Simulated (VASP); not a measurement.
Here is a VASP 6.6.1 calculation.

Contents of INCAR:

```
ALGO = Normal
DIPOL = 0.5 0.5 0.500
EDIFF = 1E-7
ENCUT = 520
GGA = PE
IDIPOL = 3
ISIF = 2
ISMEAR = -1
ISPIN = 2
LASPH = True
LCHARG = False
LDIPOL = True
LMAXMIX = 4
LORBIT = 11
LREAL = False
LWAVE = False
MAGMOM = 2.5 2.5 2.5 2.5 2.5
NBANDS = 32
NELM = 150
PREC = Accurate
SIGMA = 0.1
```

The input KPOINTS:

```
k-points
0
Gamma
  14 14 1
```

The input POSCAR:

```
Fe
1.0
    2.8313533229      0.0000000000      0.0000000000
    0.0000000000      2.8313533229      0.0000000000
    0.0000000000      0.0000000000     21.6627000000
Fe
5
Direct
    0.0000000000      0.0000000000      0.3690620398
    0.5000000000      0.5000000000      0.4330388483
    0.0000000000      0.0000000000      0.5000000265
    0.5000000000      0.5000000000      0.5669611539
    0.0000000000      0.0000000000      0.6309379315
```

Potentials or basis: VASP PAW PBE potentials, release 64 (Fe).

The run is started by

```console
$ cat potpaw_PBE.64/Fe/POTCAR > POTCAR
$ mpirun -np 1 vasp_std > vasp.out
```

(1) What does it give for the net moment?

(2) What does it give for the site moments?

(3) Estimate the largest force.

Results:

(1) 13.11 μB per cell.

(2) Fe +2.92, +2.27, +2.45 (each value once) μB.

(3) 0.026 eV/Å.

The PBE single point behind this (5 atoms in its input) took 6.9 min of wall time on one MPI rank of Intel Xeon 6975P-C (Granite Rapids). The host was shared, so the time is rough.
